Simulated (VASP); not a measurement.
Dy3GaS2:

```
Dy Ga S
1.0
     5.28877    0.00000    0.00000
    -2.64438    4.58021    0.00000
     0.00000    0.00000    6.81853
Dy Ga S
3 1 2
Direct
  0.45814 0.00000 0.50000
  0.00000 0.45814 0.50000
  0.54186 0.54186 0.50000
  0.00000 0.00000 0.50000
  0.33333 0.66667 0.00000
  0.66667 0.33333 0.00000
```

The cell was generated, and may not be a known phase.

```yaml
Program: VASP 6.6.1
Task: relaxation of cell and atoms
Functional: PBE
Potentials_or_basis: VASP PAW PBE potentials, release 64 (Dy_3, Ga_d, S), 4f in core
Cutoff: 500 eV
k_mesh: 4 × 4 × 3
Occupations: gaussian, width 0.2 eV
Spin: no spin polarisation
```

At the start: pressure 14.9 GPa; volume 27.53 Å³/atom.

Q: How do energy, volume and symmetry change on relaxing?

A: Over 28 steps the energy falls by 2613.6 meV/atom and the volume is 25.13 Å³/atom (-8.7 %); space group P-62m (No. 189, to 0.1 Å) before and after.

The path:
| step | energy change (eV) | largest force (eV/Å) | pressure (GPa) | volume (Å³) |
| --- | --- | --- | --- | --- |
| 1 | 0.0000 | 1.1260 | 14.89 | 165.17 |
| 2 | -8.4874 | 0.2416 | -7.20 | 224.97 |
| 3 | -8.9197 | 0.1999 | -8.34 | 234.76 |
| 4 | -14.3279 | 0.0407 | -8.38 | 186.66 |
| 5 | -15.1304 | 0.0674 | -5.67 | 171.31 |
| 6 | -15.1914 | 0.1056 | -4.17 | 166.38 |
| 7 | -15.4550 | 0.1855 | 2.56 | 148.48 |
| 8 | -15.4712 | 0.1703 | 1.07 | 151.64 |
| 9 | -15.5210 | 0.1492 | 0.31 | 152.67 |
| 10 | -15.5228 | 0.1435 | 0.16 | 152.88 |
| 11 | -15.5265 | 0.1464 | -0.13 | 153.52 |
| 12 | -15.5305 | 0.1528 | -0.98 | 155.45 |
| 13 | -15.5313 | 0.1539 | -0.98 | 155.46 |
| 14 | -15.5338 | 0.1579 | -1.01 | 155.49 |
| 15 | -15.5388 | 0.1654 | -1.06 | 155.54 |
| 16 | -15.5490 | 0.1784 | -1.15 | 155.66 |
| 17 | -15.5690 | 0.1943 | -1.35 | 155.88 |
| 18 | -15.6010 | 0.1806 | -1.74 | 156.30 |
| 19 | -15.5829 | 0.0549 | -2.41 | 157.02 |
| 20 | -15.6110 | 0.1450 | -1.96 | 156.51 |
| 21 | -15.6239 | 0.1318 | -1.74 | 155.84 |
| 22 | -15.6520 | 0.0712 | -1.06 | 153.82 |
| 23 | -15.6382 | 0.1910 | 0.52 | 149.84 |
| 24 | -15.6596 | 0.0105 | -0.57 | 152.51 |
| 25 | -15.6599 | 0.0066 | -0.47 | 152.21 |
| 26 | -15.6650 | 0.0009 | -0.40 | 152.07 |
| 27 | -15.6766 | 0.0148 | -0.21 | 151.65 |
| 28 | -15.6814 | 0.0403 | 0.21 | 150.76 |

Final structure:
```yaml
crystal:
  lattice:
    - [6.76462, 0.00000, 0.00000]
    - [-3.38231, 5.85833, 0.00000]
    - [0.00000, 0.00000, 3.80433]
  atoms:
    - { symbol: Dy, position: [0.42560, 0.00000, 0.50000] }
    - { symbol: Dy, position: [0.00000, 0.42560, 0.50000] }
    - { symbol: Dy, position: [0.57440, 0.57440, 0.50000] }
    - { symbol: Ga, position: [0.00000, 0.00000, 0.50000] }
    - { symbol: S, position: [0.33333, 0.66667, 0.00000] }
    - { symbol: S, position: [0.66667, 0.33333, 0.00000] }
```

Caveat: a cell axis changed by over 15 % at a fixed basis, so the end point is rough; the relaxation stopped at a loose force limit of 0.08 eV/Å, so its end isn't a converged minimum.

Cost: the PBE cell relaxation behind this (6 atoms in its input) took 15 min of wall time on one MPI rank of Intel Xeon Platinum 8488C (Sapphire Rapids). The command was `mpirun -np 1 vasp_std > vasp.out`. The host was shared with other jobs, which can slow a run.
